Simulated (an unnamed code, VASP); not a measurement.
One calculation of BN, two programs

```
CELL_PARAMETERS angstrom
2.52311 0.00000 0.00000
-1.26155 2.18507 0.00000
0.00000 0.00000 4.17527
ATOMIC_POSITIONS crystal
B 0.33333 0.66667 0.99985
B 0.66667 0.33333 0.49985
N 0.33333 0.66667 0.37415
N 0.66667 0.33333 0.87415
```

Alike in both runs: functional LDA; k mesh 9 × 9 × 6; occupations gaussian, width 0.1 eV; no spin polarisation.

The unnamed code relaxed the structure, and its values are those at the end. VASP's run is a single point on that final structure, the one shown.

```csv
,VASP,unnamed code
version,VASP 6.6.1,unnamed code
potentials or method,"VASP PAW LDA potentials, release 64 (B, N)","scalar-relativistic, plane waves, PAW"
plane-wave cutoff (eV),600,420
valence electrons in the cell,16,16
```

VASP gave:

| Item | Value |
| --- | --- |
| gap on the k mesh at the Fermi level (eV) | 4.90 |
| least direct gap on the mesh (eV) | 8.27 |
| pressure (GPa) | 0.7 |
| rms of the force components (eV/Å) | 0.005 |

Task: Estimate the unnamed code's values.

Result: gap on the k mesh at the Fermi level (eV): 4.92; least direct gap on the mesh (eV): 8.28; pressure (GPa): -0.2; rms of the force components (eV/Å): 0.007.

The unnamed code warns that its potentials were made for another functional, while VASP's fit it. LDA's correlation is that of Perdew and Zunger in VASP and of Perdew and Wang (1992) in the unnamed code.

Time and hardware:

|  | unnamed code | VASP |
| --- | --- | --- |
| wall time | 7.2 s | not given |
| run on | 4 threads | 1 core |
| processor | AMD EPYC (Zen 3) | Intel Xeon 8259CL |
| launch command | `dft run input.yaml --threads 4 --pin off --max-ram 10240MiB --backend cpu --events-out ev --progress --plain --runs-dir out` | `mpirun -np 1 vasp_std > vasp.out` |

Each run was timed once on a shared host, so it is rough. The unnamed code's time covers its whole relaxation, of 5 steps. The unnamed code was a development build. These times show the scale of the cost.
